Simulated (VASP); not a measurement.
# SmH3 (P6_3/mmc) in VASP: further runs

SmH3 is run at these levels: PBE; tasks: single point, relaxation of cell and atoms.

Program: VASP 6.6.1. These are calculated values, not measurements. Logs are shortened: lines on timing, memory, paths and dates and some standing lists are left out, and cuts for length are marked.

**1. The cell of the first run**

It takes space group P6_3/mmc (No. 194, hexagonal). Conventional cell: a = 4.953 Å, b = 4.953 Å, c = 3.915 Å, α = 90.00°, β = 90.00°, γ = 120.00°. Sm (site symmetry -6m2) has 12 H at 2.34 to 2.48 Å within 3.1 Å. Within 2.9 Å of H (site symmetry mm2) lie 8 H at 2.21 to 2.75 Å and 4 Sm at 2.34 to 2.48 Å.

The cell was generated, and may not be a known phase.

**2. Single point, PBE**

Input file INCAR:

```
ALGO = Normal
EDIFF = 1E-6
ENCUT = 500
GGA = PE
GGA_COMPAT = F
ISIF = 2
ISMEAR = 0
LASPH = T
LCHARG = T
LELF = T
LMAXMIX = 6
LREAL = F
LVHAR = T
LWAVE = F
NBANDS = 24
NELM = 200
PREC = Accurate
SIGMA = 0.1
```

Input file KPOINTS:

```
k-points
0
Gamma
  6 6 4
```

Input file POSCAR:

```
SmH3
1.0
    4.9527500009      0.0000000000      0.0000000000
   -2.4763750004      4.2892073194      0.0000000000
    0.0000000000      0.0000000000      3.9150180625
Sm H
2 6
Direct
    0.3333333333      0.6666666667      0.7500000000
    0.6666666667      0.3333333333      0.2500000000
    0.1848087889      0.3696175778      0.2500000000
    0.6303824222      0.8151912111      0.2500000000
    0.1848087889      0.8151912111      0.2500000000
    0.8151912111      0.6303824222      0.7500000000
    0.3696175778      0.1848087889      0.7500000000
    0.8151912111      0.1848087889      0.7500000000
```

Potentials or basis: VASP PAW PBE potentials, release 64 (Sm_3, H), 4f in core.

The run is started by

```bash
$ cat potpaw_PBE.64/Sm_3/POTCAR potpaw_PBE.64/H/POTCAR > POTCAR
$ mpirun -np 1 vasp_std > vasp.out
```

OUTCAR:

```text
EDIFF = 1E-6
   ENCUT = 500
   GGA = PE
   ISIF = 2
   ISMEAR = 0
   LASPH = T
   LREAL = F
   NELM = 200
   PREC = Accurate

 ion  position               nearest neighbor table
   1  0.333  0.667  0.750-   5 2.34   5 2.34   3 2.34   3 2.34   4 2.34   4 2.34   2 3.47   2 3.47
                             2 3.47   2 3.47   2 3.47   2 3.47
   2  0.667  0.333  0.250-   8 2.34   8 2.34   6 2.34   6 2.34   7 2.34   7 2.34   1 3.47   1 3.47
                             1 3.47   1 3.47   1 3.47   1 3.47
   3  0.185  0.370  0.250-   1 2.34   1 2.34
   4  0.630  0.815  0.250-   1 2.34   1 2.34
   5  0.185  0.815  0.250-   1 2.34   1 2.34
   6  0.815  0.630  0.750-   2 2.34   2 2.34
   7  0.370  0.185  0.750-   2 2.34   2 2.34
   8  0.815  0.185  0.750-   2 2.34   2 2.34

  LATTYP: Found a hexagonal cell.
 ALAT       =     4.9527500009
 C/A-ratio  =     0.7904735878

  Lattice vectors:

 A1 = (   4.9527500009,   0.0000000000,   0.0000000000)
 A2 = (  -2.4763750004,   4.2892073194,   0.0000000000)
 A3 = (   0.0000000000,   0.0000000000,   3.9150180625)

Analysis of symmetry for initial positions (statically):
=====================================================================
 Subroutine PRICEL returns:
 Original cell was already a primitive cell.

 Routine SETGRP: Setting up the symmetry group for a
 hexagonal supercell.

 Subroutine GETGRP returns: Found 24 space group operations
 (whereof 12 operations were pure point group operations)
 out of a pool of 24 trial point group operations.

The static configuration has the point symmetry D_3d.
 The point group associated with its full space group is D_6h.

Analysis of symmetry for dynamics (positions and initial velocities):
=====================================================================
 Subroutine PRICEL returns:
 Original cell was already a primitive cell.

 Routine SETGRP: Setting up the symmetry group for a
 hexagonal supercell.

 Subroutine GETGRP returns: Found 24 space group operations
 (whereof 12 operations were pure point group operations)
 out of a pool of 24 trial point group operations.

The dynamic configuration has the point symmetry D_3d.
 The point group associated with its full space group is D_6h.

 Subroutine INISYM returns: Found 24 space group operations
 (whereof 12 operations are pure point group operations),
 and found     1 'primitive' translations

[... 104 lines left out ...]
   EDIFFG = 0.1E-04   stopping-criterion for IOM
   NSW    =      0    number of steps for IOM
   IBRION =     -1    ionic relax: 0-MD 1-quasi-New 2-CG
   NFREE  =      0    steps in history (QN), initial steepest desc. (CG)
   ISIF   =      2    stress and relaxation
   ISYM   =      2    0-nonsym 1-usesym 2-fastsym
   POTIM  = 0.5000    time-step for ionic-motion
   TEBEG  =    0.0;   TEEND  =   0.0 temperature during run
   PSTRESS=    0.0 pullay stress
   NELECT =      28.0000    total number of electrons
   NUPDOWN=      -1.0000    fix difference up-down
   EMIN   =  10.00;   EMAX   =-10.00  energy-range for DOS
   EFERMI =   0.00;   METHOD = LEGACY
   ISMEAR =     0;   SIGMA  =   0.10  broadening in eV -4-tet -1-fermi 0-gaus
   EFERMI_NEDOS =   21; number of points for ismear=-14 and -15
   IALGO  =     38    algorithm
   IMIX   =      4    mixing-type and parameters
     AMIX     =   0.40;   BMIX     =  1.00
     AMIX_MAG =   1.60;   BMIX_MAG =  1.00
  volume/ion in A,a.u.               =      10.40        70.16
  Fermi-wavevector in a.u.,A,eV,Ry     =   1.138872  2.152157 17.647172  1.297031
  Thomas-Fermi vector in A             =   2.275577
   LORBIT       =      0    0 simple, 1 ext, 2 COOP (PROOUT), +10 PAW based schemes
   GGA     = PE    functional components
   LHFCALC =     F    Hartree Fock is set to
   AEXX    =    0.0000 exact exchange contribution
   IVDW    =     0    specifies the selected vdW correction
   LEPSILON=     F    determine dielectric tensor
   LRPA    =     F    only Hartree local field effects (RPA)
 non-spin polarized calculation
 Gauss-broadening in eV      SIGMA  =   0.10
  energy-cutoff  :      500.00
  volume of cell :       83.17
 maximum number of plane-waves:      2154
   NGX = 19   NGY = 19   NGZ = 15

 number of electron      28.0000004 magnetization

 Free energy of the ion-electron system (eV)
  ---------------------------------------------------
  ext. energy  EPLUGINS =         0.00000000
  ---------------------------------------------------
  free energy    TOTEN  =       -33.00915722 eV

  energy without entropy =      -33.00915722  energy(sigma->0) =      -33.00915722

 E-fermi :   2.5562     XC(G=0):  -9.9131

 val. band max:        2.1933847096   @ k =   0.3333   0.3333   0.0000
 cond. band min:       2.9188144978   @ k =   0.3333   0.3333   0.0000
 fundamental gap:      0.7254297882
 Fermi energy:         2.5561687579

 k-point     1 :       0.0000    0.0000    0.0000
  band No.  band energies     occupation
      1     -38.7249      2.00000
      2     -38.5586      2.00000
      3     -18.4019      2.00000
      4     -18.4019      2.00000
      5     -18.1765      2.00000
      6     -17.8357      2.00000
[... 556 lines left out ...]
     23       9.8578      0.00000
     24       9.8578      0.00000

------------------------ aborting loop because EDIFF is reached ----------------------------------------

  FORCE on cell =-STRESS in cart. coord.  units (eV):
  Direction    XX          YY          ZZ          XY          YZ          ZX
  --------------------------------------------------------------------------------------
  -------------------------------------------------------------------------------------
  Total       -0.0124324     -0.0124324      0.2469721     -0.0000000      0.0000000      0.0000000
  in kB       -0.2395021     -0.2395021      4.7577455     -0.0000000      0.0000000      0.0000000
  external PRESSURE =       1.4262471 kB  Pullay stress =       0.0000000 kB

 VOLUME and BASIS-vectors are now :
 -----------------------------------------------------------------------------
  energy-cutoff  :      500.00
  volume of cell :       83.17
      direct lattice vectors                 reciprocal lattice vectors
     4.952750001  0.000000000  0.000000000     0.201908031  0.116571656  0.000000000
    -2.476375000  4.289207319  0.000000000     0.000000000  0.233143312  0.000000000
     0.000000000  0.000000000  3.915018063     0.000000000  0.000000000  0.255426663

 POSITION                                       TOTAL-FORCE (eV/Angst)
 -----------------------------------------------------------------------------------
     -0.00000      2.85947      2.93626         0.000000     -0.000000     -0.000000
      2.47638      1.42974      0.97875         0.000000      0.000000     -0.000000
      0.00000      1.58537      0.97875        -0.000000     -0.000675     -0.000000
      1.10341      3.49652      0.97875         0.000584      0.000337      0.000000
     -1.10341      3.49652      0.97875        -0.000584      0.000337     -0.000000
      2.47638      2.70384      2.93626         0.000000      0.000675     -0.000000
      1.37297      0.79268      2.93626        -0.000584     -0.000337      0.000000
      3.57978      0.79268      2.93626         0.000584     -0.000337      0.000000
 -----------------------------------------------------------------------------------
    total drift:                               -0.000000      0.000000     -0.000000

  FREE ENERGIE OF THE ION-ELECTRON SYSTEM (eV)
  ---------------------------------------------------
  free  energy   TOTEN  =       -33.0091572204 eV

  energy  without entropy=      -33.0091572174  energy(sigma->0) =      -33.00915722
```

Run time: 34 s. Hardware: 1 thread of Intel Xeon Platinum 8259CL at 2.50GHz (Skylake/Cascade Lake), shared host; peak memory 0.2 GiB.

What came out:

```yaml
Free_energy: -33.0092 eV
Pressure: 0.1 GPa
Band_gap_on_the_k_mesh: 0.73 eV
```

Stress tensor (GPa, compression positive):
```
-0.02  0.00  0.00
 0.00 -0.02  0.00
 0.00  0.00  0.48
```

Caveat: spin-orbit coupling is left out, which moves the levels of the heavy elements; the 4f electrons are frozen in the core, so they carry no moment and show no levels. Spin polarisation is off, so any magnetic state and its effect on volume and gap are missing.

**3. Single point, PBE**

This run uses another cell than the first one, of 12.72 Å³/atom.

Input file INCAR:

```
  PREC = Accurate
  ENCUT = 500
  EDIFF = 1E-6
  ISMEAR = 0
  SIGMA = 0.1
  LREAL = False
  LASPH = True
  NELM = 200
  ALGO = Normal
  ISIF = 2
  LWAVE = False
  LCHARG = False
  GGA = PE
  NBANDS = 24
  GGA_COMPAT = False
  LMAXMIX = 6
```

Input file KPOINTS:

```
regular mesh
0
Gamma
  6 6 4
```

Input file POSCAR:

```
SmH3
1.0
    5.3154008800      0.0000000000      0.0000000000
   -2.6577004400      4.6032721900      0.0000000000
    0.0000000000      0.0000000000      4.1598212100
Sm H
2 6
Direct
    0.3333333300      0.6666666700      0.7500000000
    0.6666666700      0.3333333300      0.2500000000
    0.1687322600      0.3374645100      0.2500000000
    0.6625354900      0.8312677400      0.2500000000
    0.1687322600      0.8312677400      0.2500000000
    0.8312677400      0.6625354900      0.7500000000
    0.3374645100      0.1687322600      0.7500000000
    0.8312677400      0.1687322600      0.7500000000
```

Potentials or basis: VASP PAW PBE potentials, release 64 (Sm_3, H), 4f in core.

The run is started by

```bash
$ cat potpaw_PBE.64/Sm_3/POTCAR potpaw_PBE.64/H/POTCAR > POTCAR
$ mpirun -np 1 vasp_std > vasp.out
```

OUTCAR:

```text
PREC = Accurate
   ENCUT = 500
   EDIFF = 1E-6
   ISMEAR = 0
   LREAL = False
   LASPH = True
   NELM = 200
   ISIF = 2
   GGA = PE

 ion  position               nearest neighbor table
   1  0.333  0.667  0.750-   2 3.71   2 3.71   2 3.71   2 3.71   2 3.71   2 3.71
   2  0.667  0.333  0.250-   1 3.71   1 3.71   1 3.71   1 3.71   1 3.71   1 3.71
   3  0.169  0.337  0.250-
   4  0.663  0.831  0.250-
   5  0.169  0.831  0.250-
   6  0.831  0.663  0.750-
   7  0.337  0.169  0.750-
   8  0.831  0.169  0.750-

  LATTYP: Found a hexagonal cell.
 ALAT       =     5.3154008800
 C/A-ratio  =     0.7825978330

  Lattice vectors:

 A1 = (   5.3154008800,   0.0000000000,   0.0000000000)
 A2 = (  -2.6577004400,   4.6032721900,   0.0000000000)
 A3 = (   0.0000000000,   0.0000000000,   4.1598212100)

Analysis of symmetry for initial positions (statically):
[... 182 lines left out ...]
  energy without entropy =      -31.87683919  energy(sigma->0) =      -31.87683919

 E-fermi :   1.6306     XC(G=0):  -9.1746

 val. band max:        1.1839984678   @ k =   0.3333   0.3333   0.0000
 cond. band min:       2.0815891937   @ k =   0.3333   0.3333   0.0000
 fundamental gap:      0.8975907259
 Fermi energy:         1.6306126171

 k-point     1 :       0.0000    0.0000    0.0000
  band No.  band energies     occupation
      1     -40.3272      2.00000
      2     -40.2603      2.00000
      3     -19.7773      2.00000
      4     -19.7773      2.00000
      5     -19.6360      2.00000
      6     -19.4821      2.00000
[... 556 lines left out ...]
     23       7.1662      0.00000
     24       7.1662      0.00000

------------------------ aborting loop because EDIFF is reached ----------------------------------------

  FORCE on cell =-STRESS in cart. coord.  units (eV):
  Direction    XX          YY          ZZ          XY          YZ          ZX
  --------------------------------------------------------------------------------------
  -------------------------------------------------------------------------------------
  Total       -7.3839876     -7.3839876     -8.3699466      0.0000000      0.0000000      0.0000000
  in kB     -116.2315946   -116.2315944   -131.7516081      0.0000000      0.0000000      0.0000000
  external PRESSURE =    -121.4049323 kB  Pullay stress =       0.0000000 kB

 VOLUME and BASIS-vectors are now :
 -----------------------------------------------------------------------------
  energy-cutoff  :      500.00
  volume of cell :      101.78
      direct lattice vectors                 reciprocal lattice vectors
     5.315400880  0.000000000  0.000000000     0.188132565  0.108618387  0.000000000
    -2.657700440  4.603272190  0.000000000     0.000000000  0.217236774  0.000000000
     0.000000000  0.000000000  4.159821210     0.000000000  0.000000000  0.240394947

 POSITION                                       TOTAL-FORCE (eV/Angst)
 -----------------------------------------------------------------------------------
     -0.00000      3.06885      3.11987         0.000000      0.000000      0.000000
      2.65770      1.53442      1.03996         0.000000      0.000000      0.000000
      0.00000      1.55344      1.03996         0.000000      0.703832      0.000000
      1.31238      3.82655      1.03996        -0.609536     -0.351916     -0.000000
     -1.31238      3.82655      1.03996         0.609536     -0.351916     -0.000000
      2.65770      3.04983      3.11987        -0.000000     -0.703832     -0.000000
      1.34532      0.77672      3.11987         0.609536      0.351916      0.000000
      3.97008      0.77672      3.11987        -0.609536      0.351916     -0.000000
 -----------------------------------------------------------------------------------
    total drift:                               -0.000004      0.000002     -0.000000

  FREE ENERGIE OF THE ION-ELECTRON SYSTEM (eV)
  ---------------------------------------------------
  free  energy   TOTEN  =       -31.8768391945 eV

  energy  without entropy=      -31.8768391945  energy(sigma->0) =      -31.87683919
```

Run time: 45 s. Hardware: 1 thread of Intel Xeon Platinum 8259CL at 2.50GHz (Skylake/Cascade Lake), shared host; peak memory 0.22 GiB.

What came out:

| Quantity | Value |
| --- | --- |
| Free energy | -31.8768 eV |
| Pressure | -12.1 GPa |
| Largest force | 0.704 eV/Å |
| Band gap on the k mesh | 0.90 eV |

Forces on the atoms (eV/Å):
```
Sm   0.000  0.000  0.000
Sm   0.000  0.000  0.000
H    0.000  0.704  0.000
H   -0.610 -0.352  0.000
H    0.610 -0.352  0.000
H    0.000 -0.704  0.000
H    0.610  0.352  0.000
H   -0.610  0.352  0.000
```

Caveat: the cell stands under tension; spin-orbit coupling is left out, which moves the levels of the heavy elements; the 4f electrons are frozen in the core, so they carry no moment and show no levels. Spin polarisation is off, so any magnetic state and its effect on volume and gap are missing.

[end of part 1 of 2]
